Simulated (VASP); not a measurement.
# Tl2F (P1) in VASP: single point with PBE

Aim: the single point of Tl2F with PBE.

Everything below comes from runs of VASP 6.6.1. Logs are shortened: lines on timing, memory, paths and dates and some standing lists are left out, and cuts for length are marked.

### Step 1. The cell of the first run

The typed cell holds 3 atoms: a = 3.352 Å, b = 4.809 Å, c = 4.891 Å, α = 89.69°, β = 88.33°, γ = 89.45°.

### Step 2. Single point, PBE

File INCAR:

```
  PREC = Accurate
  ENCUT = 600
  EDIFF = 1E-6
  ISMEAR = 0
  SIGMA = 0.1
  LREAL = False
  LASPH = True
  NELM = 120
  ALGO = Normal
  ISIF = 2
  LWAVE = False
  LCHARG = False
  GGA = PE
  NBANDS = 24
  GGA_COMPAT = False
```

File KPOINTS:

```
Automatic mesh
0
Gamma
  6 4 4
```

File POSCAR:

```
Tl2F
1.0
    3.3522856231      0.0000000000      0.0000000000
    0.0463308883      4.8088074825      0.0000000000
    0.1422325452      0.0249093018      4.8890582167
Tl F
2 1
Direct
    0.3452629743      0.4995307480      0.0040025409
    0.6637112419      0.9995660482      0.5022013142
    0.9910257838      0.0009032038      0.9937961446
```

Potentials or basis: VASP PAW PBE potentials, release 64 (Tl_d, F).

Launch:

```
$ cat potpaw_PBE.64/Tl_d/POTCAR potpaw_PBE.64/F/POTCAR > POTCAR
$ mpirun -np 1 vasp_std > vasp.out
```

OUTCAR:

```text
PREC = Accurate
   ENCUT = 600
   EDIFF = 1E-6
   ISMEAR = 0
   LREAL = False
   LASPH = True
   NELM = 120
   ISIF = 2
   GGA = PE

 ion  position               nearest neighbor table
   1  0.345  0.500  0.004-   3 2.68   3 2.69   2 3.57   2 3.58   2 3.59   2 3.62   2 4.07   2 4.08

   2  0.664  1.000  0.502-   3 2.67   3 2.69   1 3.57   1 3.58   1 3.59   1 3.62   1 4.07   1 4.08

   3  0.991  0.001  0.994-   2 2.67   1 2.68   1 2.69   2 2.69

  LATTYP: Found a triclinic cell.
 ALAT       =     3.3522856231
 B/A-ratio  =     1.7447070633
 C/A-ratio  =     1.4345527821
 COS(alpha) =     0.0010289305
 COS(beta)  =     0.0096341428
 COS(gamma) =     0.5488436953

  Lattice vectors:

 A1 = (   3.3522856231,   0.0000000000,   0.0000000000)
 A2 = (   3.2100530779,  -0.0249093018,  -4.8890582167)
 A3 = (   0.0463308883,   4.8088074825,   0.0000000000)

Analysis of symmetry for initial positions (statically):
=====================================================================
 Subroutine PRICEL returns:
 Original cell was already a primitive cell.

 Routine SETGRP: Setting up the symmetry group for a
 triclinic supercell.

 Subroutine GETGRP returns: Found  1 space group operations
 (whereof  1 operations were pure point group operations)
 out of a pool of  2 trial point group operations.

The static configuration has the point symmetry C_1 .

Analysis of symmetry for dynamics (positions and initial velocities):
=====================================================================
 Subroutine PRICEL returns:
 Original cell was already a primitive cell.

 Routine SETGRP: Setting up the symmetry group for a
 triclinic supercell.

 Subroutine GETGRP returns: Found  1 space group operations
 (whereof  1 operations were pure point group operations)
 out of a pool of  2 trial point group operations.

The dynamic configuration has the point symmetry C_1 .

 Subroutine INISYM returns: Found  1 space group operations
 (whereof  1 operations are pure point group operations),
 and found     1 'primitive' translations

----------------------------------------------------------------------------------------

                                     Primitive cell

  volume of cell :      78.8140
[... 84 lines left out ...]
   ICHARG =      2    charge: 1-file 2-atom 10-const
   ISPIN  =      1    spin polarized calculation?
   LNONCOLLINEAR =      F non collinear calculations
   LSORBIT =      F    spin-orbit coupling
   LASPH  =      T    aspherical Exc in radial PAW
   ENCUT  =  600.0 eV  44.10 Ry    6.64 a.u.   6.70  9.60  9.77*2*pi/ulx,y,z
   NELM   =    120;   NELMIN=  2; NELMDL= -5     # of ELM steps
   EDIFF  = 0.1E-05   stopping-criterion for ELM
   LREAL  =      F    real-space projection
   EDIFFG = 0.1E-04   stopping-criterion for IOM
   NSW    =      0    number of steps for IOM
   IBRION =     -1    ionic relax: 0-MD 1-quasi-New 2-CG
   NFREE  =      0    steps in history (QN), initial steepest desc. (CG)
   ISIF   =      2    stress and relaxation
   ISYM   =      2    0-nonsym 1-usesym 2-fastsym
   POTIM  = 0.5000    time-step for ionic-motion
   TEBEG  =    0.0;   TEEND  =   0.0 temperature during run
   PSTRESS=    0.0 pullay stress
   NELECT =      33.0000    total number of electrons
   NUPDOWN=      -1.0000    fix difference up-down
   EMIN   =  10.00;   EMAX   =-10.00  energy-range for DOS
   EFERMI =   0.00;   METHOD = LEGACY
   ISMEAR =     0;   SIGMA  =   0.10  broadening in eV -4-tet -1-fermi 0-gaus
   EFERMI_NEDOS =   21; number of points for ismear=-14 and -15
   IALGO  =     38    algorithm
   IMIX   =      4    mixing-type and parameters
     AMIX     =   0.40;   BMIX     =  1.00
     AMIX_MAG =   1.60;   BMIX_MAG =  1.00
  volume/ion in A,a.u.               =      26.27       177.29
  Fermi-wavevector in a.u.,A,eV,Ry     =   1.224743  2.314429 20.408674  1.499995
  Thomas-Fermi vector in A             =   2.359806
   LORBIT       =      0    0 simple, 1 ext, 2 COOP (PROOUT), +10 PAW based schemes
   GGA     = PE    functional components
   LHFCALC =     F    Hartree Fock is set to
   AEXX    =    0.0000 exact exchange contribution
   IVDW    =     0    specifies the selected vdW correction
   LEPSILON=     F    determine dielectric tensor
   LRPA    =     F    only Hartree local field effects (RPA)
 non-spin polarized calculation
 Gauss-broadening in eV      SIGMA  =   0.10
  energy-cutoff  :      600.00
  volume of cell :       78.81
 maximum number of plane-waves:      2645
   NGX = 13   NGY = 19   NGZ = 19

 number of electron      33.0000009 magnetization

 Free energy of the ion-electron system (eV)
  ---------------------------------------------------
  ext. energy  EPLUGINS =         0.00000000
  ---------------------------------------------------
  free energy    TOTEN  =        -9.30148732 eV

  energy without entropy =       -9.29635865  energy(sigma->0) =       -9.29892298

 E-fermi :   4.5998     XC(G=0):  -9.2340

 val. band max:        4.5679352754   @ k =   0.5000   0.5000   0.2500
 cond. band min:       4.6183919373   @ k =  -0.3333   0.5000   0.2500
 fundamental gap:      0.0504566619
 Fermi energy:         4.5998203292

 k-point     1 :       0.0000    0.0000    0.0000
  band No.  band energies     occupation
      1     -18.3501      2.00000
      2      -7.4482      2.00000
      3      -7.3905      2.00000
      4      -7.2858      2.00000
      5      -7.1163      2.00000
      6      -6.9867      2.00000
[... 637 lines left out ...]
     23      13.3260      0.00000
     24      13.9547      0.00000

 [... further k-points ...]

------------------------ aborting loop because EDIFF is reached ----------------------------------------

  FORCE on cell =-STRESS in cart. coord.  units (eV):
  Direction    XX          YY          ZZ          XY          YZ          ZX
  --------------------------------------------------------------------------------------
  -------------------------------------------------------------------------------------
  Total       -0.0896543     -0.0832023      0.0704513     -0.0191022     -0.0152836      0.0077155
  in kB       -1.8225439     -1.6913849      1.4321739     -0.3883201     -0.3106935      0.1568454
  external PRESSURE =      -0.6939183 kB  Pullay stress =       0.0000000 kB

 VOLUME and BASIS-vectors are now :
 -----------------------------------------------------------------------------
  energy-cutoff  :      600.00
  volume of cell :       78.81
      direct lattice vectors                 reciprocal lattice vectors
     3.352285623  0.000000000  0.000000000     0.298303937 -0.002874036 -0.008663619
     0.046330888  4.808807482  0.000000000     0.000000000  0.207951764 -0.001059495
     0.142232545  0.024909302  4.889058217     0.000000000  0.000000000  0.204538370

 POSITION                                       TOTAL-FORCE (eV/Angst)
 -----------------------------------------------------------------------------------
      1.18113      2.40225      0.01957        -0.002146     -0.003149     -0.009006
      2.34269      4.81923      2.45529         0.010602      0.002221     -0.000738
      3.46359      0.02910      4.85873        -0.008456      0.000927      0.009744
 -----------------------------------------------------------------------------------
    total drift:                               -0.000481      0.000126      0.000600

  FREE ENERGIE OF THE ION-ELECTRON SYSTEM (eV)
  ---------------------------------------------------
  free  energy   TOTEN  =        -9.3014873198 eV

  energy  without entropy=       -9.2963586460  energy(sigma->0) =       -9.29892298
```

Wall time 2.1 min (1 thread of Intel Xeon 8481C, shared host); peak memory 0.26 GiB.

What came out:

```
Free energy            : -9.3015 eV
Pressure               : -0.1 GPa
Largest force          : 0.013 eV/Å
Band gap on the k mesh : zero (an odd number of electrons rules out a gap without spin polarisation)
```

Forces in eV/Å, atoms in the order of the input:
```
Tl  -0.002 -0.003 -0.009
Tl   0.011  0.002 -0.001
F   -0.008  0.001  0.010
```

Caveat: spin-orbit coupling is left out, which moves the levels of the heavy elements.

The gap in the log of VASP goes by the Fermi energy; the results here count the filled bands.